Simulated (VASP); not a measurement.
A run of VASP 6.6.1 is set up as follows.

Contents of INCAR:

```
  PREC = Accurate
  ENCUT = 520
  EDIFF = 1E-6
  ISMEAR = -1
  SIGMA = 0.05
  LREAL = False
  LASPH = True
  NELM = 60
  ALGO = Normal
  ISIF = 2
  LWAVE = False
  LCHARG = False
  GGA = PS
  NBANDS = 14
```

The input KPOINTS:

```
Automatic mesh
0
Gamma
  16 16 16
```

The input POSCAR:

```
NbH2
1.0
    0.0000000000      2.2552305077      2.2552305077
    2.2552305077      0.0000000000      2.2552305077
    2.2552305077      2.2552305077      0.0000000000
Nb H
1 2
Direct
    0.0000000000      0.0000000000      0.0000000000
    0.2500000000      0.2500000000      0.2500000000
    0.7500000000      0.7500000000      0.7500000000
```

Potentials or basis: VASP PAW PBE potentials, release 64 (Nb_sv, H).

Launch:

```sh
$ cat potpaw_PBE.64/Nb_sv/POTCAR potpaw_PBE.64/H/POTCAR > POTCAR
$ mpirun -np 1 vasp_std > vasp.out
```

Q: What does it give for the pressure?

A: 0.5 GPa.

Q: Estimate the band gap on the k mesh.

A: Zero (an odd number of electrons rules out a gap without spin polarisation).

Caveat: the PAW data sets were made with another functional, which shifts forces and pressure a little; an odd number of electrons without spin polarisation forces a metal; a magnetic or distorted state may lie lower.

Cost: the PBEsol single point behind this (3 atoms in its input) took 30 s on one MPI rank of virtual AMD Turin. The host was shared with other jobs.
